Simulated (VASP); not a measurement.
# ZrB2 (P1) in VASP: single point with RPBE

Aim: the single point of ZrB2 with RPBE.

Program: VASP 6.6.1. These are calculated values, not measurements. Logs are shortened: lines on timing, memory, paths and dates and some standing lists are left out, and cuts for length are marked.

## Step 1: The cell of the first run

The typed cell holds 6 atoms: a = 4.889 Å, b = 3.252 Å, c = 4.889 Å, α = 72.83°, β = 97.71°, γ = 71.78°.

## Step 2: Single point, RPBE

File INCAR:

```
PREC = Accurate
ENCUT = 500
EDIFF = 1E-6
ISMEAR = 1
SIGMA = 0.0313
LREAL = False
LASPH = True
NELM = 120
ALGO = Normal
ISIF = 2
LWAVE = False
LCHARG = False
GGA = RP
NBANDS = 27
GGA_COMPAT = False
```

File KPOINTS:

```
Automatic mesh
0
Gamma
  4 6 4
  0.5 0.5 0.5
```

File POSCAR:

```
ZrB2
1.0
    1.6396290600      2.7676365300     -3.6822558500
   -1.6951257600      2.7753718700     -0.0188876100
    1.6809157800      2.7428608800      3.6815253800
Zr B
2 4
Direct
    0.0177190000      0.9564420000      0.0270900000
    0.5163760000      0.9606640000      0.5166950000
    0.4240670000      0.3609940000      0.8986910000
    0.9021610000      0.3563860000      0.4098590000
    0.1027690000      0.6216400000      0.5897850000
    0.6183800000      0.6318100000      0.0868490000
```

Potentials or basis: VASP PAW PBE potentials, release 64 (Zr_sv, B).

The run is started by

```bash
$ cat potpaw_PBE.64/Zr_sv/POTCAR potpaw_PBE.64/B/POTCAR > POTCAR
$ mpirun -np 1 vasp_std > vasp.out
```

OUTCAR:

```text
PREC = Accurate
   ENCUT = 500
   EDIFF = 1E-6
   ISMEAR = 1
   LREAL = False
   LASPH = True
   NELM = 120
   ISIF = 2
   GGA = RP

 ion  position               nearest neighbor table
   1  0.018  0.956  0.027-   6 2.50   4 2.54   5 2.56   6 2.56   3 2.60   4 2.60   3 2.68   5 2.69
                             6 2.73   5 2.74   3 2.75   4 2.81   2 3.19   2 3.25   2 3.33   2 3.38
   2  0.516  0.961  0.517-   3 2.47   4 2.50   3 2.58   6 2.59   5 2.60   5 2.61   4 2.62   5 2.66
                             6 2.66   6 2.77   4 2.78   3 2.82   1 3.19   1 3.25   1 3.33   1 3.38
   3  0.424  0.361  0.899-   5 1.80   6 1.81   6 2.11   2 2.47   2 2.58   1 2.60   1 2.68   1 2.75
                             2 2.82
   4  0.902  0.356  0.410-   6 1.74   5 1.80   5 2.12   2 2.50   1 2.54   1 2.60   2 2.62   2 2.78
                             1 2.81
   5  0.103  0.622  0.590-   4 1.80   3 1.80   4 2.12   1 2.56   2 2.60   2 2.61   2 2.66   1 2.69
                             1 2.74
   6  0.618  0.632  0.087-   4 1.74   3 1.81   3 2.11   1 2.50   1 2.56   2 2.59   2 2.66   1 2.73
                             2 2.77

  LATTYP: Found a triclinic cell.
 ALAT       =     3.2521526872
 B/A-ratio  =     2.0365409142
 C/A-ratio  =     2.0635621793
 COS(alpha) =     0.0040894362
 COS(beta)  =     0.5263645112
 COS(gamma) =     0.7089337775

  Lattice vectors:

 A1 = (   1.6951257600,  -2.7753718700,   0.0188876100)
 A2 = (   0.0142099800,  -5.5182327500,  -3.6626377700)
 A3 = (   6.7107963600,  -0.0402463300,   0.0370447500)

Analysis of symmetry for initial positions (statically):
=====================================================================
 Subroutine PRICEL returns:
 Original cell was already a primitive cell.

 Routine SETGRP: Setting up the symmetry group for a
 triclinic supercell.

 Subroutine GETGRP returns: Found  1 space group operations
 (whereof  1 operations were pure point group operations)
 out of a pool of  2 trial point group operations.

The static configuration has the point symmetry C_1 .

Analysis of symmetry for dynamics (positions and initial velocities):
=====================================================================
 Subroutine PRICEL returns:
 Original cell was already a primitive cell.

 Routine SETGRP: Setting up the symmetry group for a
 triclinic supercell.

 Subroutine GETGRP returns: Found  1 space group operations
 (whereof  1 operations were pure point group operations)
 out of a pool of  2 trial point group operations.

The dynamic configuration has the point symmetry C_1 .

 Subroutine INISYM returns: Found  1 space group operations
 (whereof  1 operations are pure point group operations),
 and found     1 'primitive' translations

----------------------------------------------------------------------------------------

                                     Primitive cell

  volume of cell :      68.3210

  direct lattice vectors                    reciprocal lattice vectors
     1.639629060  2.767636530 -3.682255850     0.150311234  0.090878405 -0.136336789
    -1.695125760  2.775371870 -0.018887610    -0.296966541  0.178947979  0.002267086
     1.680915780  2.742860880  3.681525380     0.148817508  0.091814507  0.135274331

  length of vectors
     4.889499316  3.252152687  4.889007342     0.222351235  0.346722721  0.221078491

  position of ions in fractional coordinates (direct lattice)
     0.017719000  0.956442000  0.027090000
     0.516376000  0.960664000  0.516695000
     0.424067000  0.360994000  0.898691000
     0.902161000  0.356386000  0.409859000
     0.102769000  0.621640000  0.589785000
     0.618380000  0.631810000  0.086849000

  ion indices of the primitive-cell ions
   primitive index   ion index
                 1           1
                 2           2
                 3           3
                 4           4
                 5           5
                 6           6

----------------------------------------------------------------------------------------

 KPOINTS: Automatic mesh

Automatic generation of k-mesh.
 Grid dimensions read from file:
 generate k-points for:    4    6    4

 Generating k-lattice:

  Cartesian coordinates                     Fractional coordinates (reciprocal lattice)
     0.037577809  0.022719601 -0.034084197     0.250000000  0.000000000  0.000000000
    -0.049494424  0.029824663  0.000377848    -0.000000000  0.166666667  0.000000000
     0.037204377  0.022953627  0.033818583     0.000000000  0.000000000  0.250000000

  Length of vectors
     0.055587809  0.057787120  0.055269623

  Shift w.r.t. Gamma in fractional coordinates (k-lattice)
     0.500000000  0.500000000  0.500000000

 Subroutine IBZKPT returns following result:
 ===========================================

 Found     48 irreducible k-points:

 Following reciprocal coordinates:
            Coordinates               Weight
  0.125000  0.083333  0.125000      2.000000
  0.375000  0.083333  0.125000      2.000000
 -0.375000  0.083333  0.125000      2.000000
 -0.125000  0.083333  0.125000      2.000000
  0.125000  0.250000  0.125000      2.000000
  0.375000  0.250000  0.125000      2.000000
[... 16 lines left out ...]
 -0.375000 -0.083333  0.125000      2.000000
 -0.125000 -0.083333  0.125000      2.000000
 [... further k-points ...]
   k-points           NKPTS =     48   k-points in BZ     NKDIM =     48   number of bands    NBANDS=     27
   number of dos      NEDOS =    301   number of ions     NIONS =      6
   total plane-waves  NPLWV =  31104
   dimension x,y,z NGX =    36 NGY =   24 NGZ =   36
   dimension x,y,z NGXF=    72 NGYF=   48 NGZF=   72
   ions per type =               2   4
   NGX,Y,Z   is equivalent  to a cutoff of  12.24, 12.27, 12.24 a.u.
   NGXF,Y,Z  is equivalent  to a cutoff of  24.48, 24.54, 24.48 a.u.
 SYSTEM =  unknown system
   PREC   = accura    normal or accurate (medium, high low for compatibility)
   ISTART =      0    job   : 0-new  1-cont  2-samecut
   ICHARG =      2    charge: 1-file 2-atom 10-const
   ISPIN  =      1    spin polarized calculation?
   LNONCOLLINEAR =      F non collinear calculations
   LSORBIT =      F    spin-orbit coupling
   LASPH  =      T    aspherical Exc in radial PAW
   ENCUT  =  500.0 eV  36.75 Ry    6.06 a.u.   8.91  5.93  8.91*2*pi/ulx,y,z
   NELM   =    120;   NELMIN=  2; NELMDL= -5     # of ELM steps
   EDIFF  = 0.1E-05   stopping-criterion for ELM
   LREAL  =      F    real-space projection
   EDIFFG = 0.1E-04   stopping-criterion for IOM
   NSW    =      0    number of steps for IOM
   IBRION =     -1    ionic relax: 0-MD 1-quasi-New 2-CG
   NFREE  =      0    steps in history (QN), initial steepest desc. (CG)
   ISIF   =      2    stress and relaxation
   ISYM   =      2    0-nonsym 1-usesym 2-fastsym
   POTIM  = 0.5000    time-step for ionic-motion
   TEBEG  =    0.0;   TEEND  =   0.0 temperature during run
   PSTRESS=    0.0 pullay stress
   NELECT =      36.0000    total number of electrons
   NUPDOWN=      -1.0000    fix difference up-down
   EMIN   =  10.00;   EMAX   =-10.00  energy-range for DOS
   EFERMI =   0.00;   METHOD = LEGACY
   ISMEAR =     1;   SIGMA  =   0.03  broadening in eV -4-tet -1-fermi 0-gaus
   EFERMI_NEDOS =   21; number of points for ismear=-14 and -15
   IALGO  =     38    algorithm
   IMIX   =      4    mixing-type and parameters
     AMIX     =   0.40;   BMIX     =  1.00
     AMIX_MAG =   1.60;   BMIX_MAG =  1.00
  volume/ion in A,a.u.               =      11.39        76.84
  Fermi-wavevector in a.u.,A,eV,Ry     =   1.322283  2.498752 23.788858  1.748432
  Thomas-Fermi vector in A             =   2.451975
   LORBIT       =      0    0 simple, 1 ext, 2 COOP (PROOUT), +10 PAW based schemes
   GGA     = RP    functional components
   LHFCALC =     F    Hartree Fock is set to
   AEXX    =    0.0000 exact exchange contribution
   IVDW    =     0    specifies the selected vdW correction
   LEPSILON=     F    determine dielectric tensor
   LRPA    =     F    only Hartree local field effects (RPA)
 non-spin polarized calculation
 Methfessel and Paxton  Order N= 1 SIGMA  =   0.03
  energy-cutoff  :      500.00
  volume of cell :       68.32
 maximum number of plane-waves:      1748
   NGX = 17   NGY = 11   NGZ = 17

 number of electron      36.0000000 magnetization

 Free energy of the ion-electron system (eV)
  ---------------------------------------------------
  ext. energy  EPLUGINS =         0.00000000
  ---------------------------------------------------
  free energy    TOTEN  =       -46.83653550 eV

  energy without entropy =      -46.83667159  energy(sigma->0) =      -46.83658086

 E-fermi :   9.3673     XC(G=0): -11.8918

 val. band max:        9.3438424872   @ k =  -0.3750  -0.0833   0.3750
 cond. band min:       9.4270340215   @ k =  -0.3750  -0.2500   0.1250
 fundamental gap:      0.0831915343
 Fermi energy:         9.3672620043

 k-point     1 :       0.1250    0.0833    0.1250
  band No.  band energies     occupation
      1     -39.5263      2.00000
      2     -39.4505      2.00000
      3     -17.7893      2.00000
      4     -17.7429      2.00000
      5     -17.6483      2.00000
      6     -17.3900      2.00000
[... 19 lines left out ...]
     26      13.7490      0.00000
     27      14.5979      0.00000

 k-point     2 :       0.3750    0.0833    0.1250
  band No.  band energies     occupation
      1     -39.5064      2.00000
      2     -39.4703      2.00000
      3     -17.7632      2.00000
      4     -17.6463      2.00000
      5     -17.6207      2.00000
      6     -17.4909      2.00000
[... 19 lines left out ...]
     26      14.0459      0.00000
     27      14.4643      0.00000

 k-point     3 :      -0.3750    0.0833    0.1250
  band No.  band energies     occupation
      1     -39.5129      2.00000
      2     -39.4637      2.00000
      3     -17.7446      2.00000
      4     -17.7237      2.00000
      5     -17.6656      2.00000
      6     -17.4356      2.00000
[... 594 lines left out ...]
      1     -39.5215      2.00000
      2     -39.4550      2.00000
      3     -17.8069      2.00000
      4     -17.7620      2.00000
      5     -17.6485      2.00000
      6     -17.4016      2.00000
[... 19 lines left out ...]
     26      14.1791      0.00000
     27      14.7313      0.00000

 k-point    24 :      -0.1250   -0.0833    0.1250
  band No.  band energies     occupation
      1     -39.5298      2.00000
      2     -39.4469      2.00000
      3     -17.8351      2.00000
      4     -17.7113      2.00000
      5     -17.6840      2.00000
      6     -17.4002      2.00000
[... 19 lines left out ...]
     26      14.0646      0.00000
     27      14.7985      0.00000

 [... further k-points ...]
[... 5 lines left out ...]
  --------------------------------------------------------------------------------------
  -------------------------------------------------------------------------------------
  Total       -7.9792653     -2.2449159     -6.0477050     -0.7987159      0.4425659     -0.3906856
  in kB     -187.1197032    -52.6449461   -141.8231784    -18.7304814     10.3784998     -9.1618666
  external PRESSURE =    -127.1959426 kB  Pullay stress =       0.0000000 kB

 VOLUME and BASIS-vectors are now :
 -----------------------------------------------------------------------------
  energy-cutoff  :      500.00
  volume of cell :       68.32
      direct lattice vectors                 reciprocal lattice vectors
     1.639629060  2.767636530 -3.682255850     0.150311234  0.090878405 -0.136336789
    -1.695125760  2.775371870 -0.018887610    -0.296966541  0.178947979  0.002267086
     1.680915780  2.742860880  3.681525380     0.148817508  0.091814507  0.135274331

 POSITION                                       TOTAL-FORCE (eV/Angst)
 -----------------------------------------------------------------------------------
     -1.54670      2.77783      0.01642        -1.093216     -0.015101     -0.939363
      0.08674      5.51256     -0.01735        -0.838729      0.361279     -0.366744
      1.59401      4.64054      1.74021         1.564789     -0.348183      0.697309
      1.56403      4.61014     -1.81981         1.959659      0.159684     -0.427598
      0.10612      3.62741      1.78115        -0.532372      0.395644      0.287749
      0.08890      3.70317     -1.96923        -1.060131     -0.553323      0.748647
 -----------------------------------------------------------------------------------
    total drift:                                0.000017     -0.000008      0.000048

  FREE ENERGIE OF THE ION-ELECTRON SYSTEM (eV)
  ---------------------------------------------------
  free  energy   TOTEN  =       -46.8365354999 eV

  energy  without entropy=      -46.8366715871  energy(sigma->0) =      -46.83658086
```

It took 60 s on 1 thread of Intel Xeon 8481C, shared host; peak memory 0.22 GiB.

What came out:

| Item | Value |
| --- | --- |
| Free energy | -46.8365 eV |
| Pressure | -12.7 GPa |
| Largest force | 2.012 eV/Å |
| Band gap on the k mesh | zero (bands 18 and 19 overlap by 0.23 eV) |

Forces in eV/Å, atoms in the order of the input:
```
Zr  -1.093 -0.015 -0.939
Zr  -0.839  0.361 -0.367
B    1.565 -0.348  0.697
B    1.960  0.160 -0.428
B   -0.532  0.396  0.288
B   -1.060 -0.553  0.749
```

Stress tensor (GPa, compression positive):
```
-18.71  -1.87  -0.92
 -1.87  -5.26   1.04
 -0.92   1.04 -14.18
```

Caveat: the k points lie up to 0.36 Å⁻¹ apart; the PAW data sets were made with another functional, which shifts forces and pressure a little.

The gap in the log of VASP goes by the Fermi energy; the results here count the filled bands.